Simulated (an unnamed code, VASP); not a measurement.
**One calculation of HfO2, two programs**

Contents of POSCAR:

```
HfO2
1.0
    0.0000000000      2.5575000000      2.5575000000
    2.5575000000      0.0000000000      2.5575000000
    2.5575000000      2.5575000000      0.0000000000
Hf O
1 2
Direct
    0.0000000000      0.0000000000      0.0000000000
    0.2060117302      0.2939882698      0.2060117302
    0.7500000000      0.7500000000      0.7500000000
```

The input INCAR.step1:

```
ALGO = Normal
EDIFF = 1E-4
ENCUT = 520
GGA = PE
ISMEAR = 0
LASPH = T
LCHARG = F
LREAL = F
LWAVE = T
NBANDS = 18
NELM = 80
PREC = Accurate
SIGMA = 0.05
```

File INCAR.step2:

```
ALGO = Normal
EDIFF = 1E-6
ENCUT = 520
ISIF = 2
ISMEAR = 0
ISTART = 1
LASPH = T
LCHARG = F
LMIXTAU = T
LREAL = F
LWAVE = F
METAGGA = R2SCAN
NBANDS = 18
NELM = 80
PREC = Accurate
SIGMA = 0.05
```

Contents of KPOINTS:

```
k-points
0
Gamma
  8 8 8
```

Input for the unnamed code:

```yaml
crystal:
  lattice:
    - [0.0, 2.5575, 2.5575]
    - [2.5575, 0.0, 2.5575]
    - [2.5575, 2.5575, 0.0]
  atoms:
    - { symbol: Hf, position: [0.0, 0.0, 0.0] }
    - { symbol: O, position: [0.2060117302, 0.2939882698, 0.2060117302] }
    - { symbol: O, position: [0.75, 0.75, 0.75] }
basis:
  ecutwfc: 500
kpoints:
  mp_grid: { grid: [8, 8, 8] }
hamiltonian:
  xc: r2scan
scf:
  occupations: { method: gaussian, width: 0.05 }
output:
  forces: true
  stress: true
  eigenvalues: true
```

Alike in both runs: task single point; functional r2SCAN; k mesh 8 × 8 × 8; occupations gaussian, width 0.05 eV; no spin polarisation.

```csv
,VASP,unnamed code
version,VASP 6.6.1,unnamed code
potentials or method,"VASP PAW PBE potentials, release 64 (Hf_pv, O)","scalar-relativistic, plane waves, PAW"
plane-wave cutoff (eV),520,500
valence electrons in the cell,22,38
```

VASP gave:

- gap on the k mesh at the Fermi level (eV): 4.09
- least direct gap on the mesh (eV): 4.09
- pressure (GPa): -8.1
- traceless stress, the component that is largest in VASP (GPa): 5.73
- rms of the force components (eV/Å): 1.037

Task: Which values does the unnamed code return?

Result: gap on the k mesh at the Fermi level (eV): 4.09; least direct gap on the mesh (eV): 4.09; pressure (GPa): -4.5; traceless stress, the component that is largest in VASP (GPa): 6.48; rms of the force components (eV/Å): 1.059.

VASP's potentials were made for PBE, not for r2SCAN. Atom by atom the forces differ by 0.027 eV/Å (rms over components). VASP's potentials hold 22 valence electrons a cell and the unnamed code's 38, so a difference there can come from the potentials and not from the codes.

Neither program's run includes spin-orbit coupling.

Run times:

- unnamed code: 28 s of wall time on 1 thread of an Intel Xeon at 2.5 GHz (Skylake/Cascade Lake), started by `dft run input.yaml --threads 1 --pin off --max-ram 2560MiB --backend cpu --events-out ev --progress --plain --runs-dir out`.

Each time is that of a single run on a host shared with other jobs, which can slow it. A run may also have computed things that aren't shown. The unnamed code was a development build.
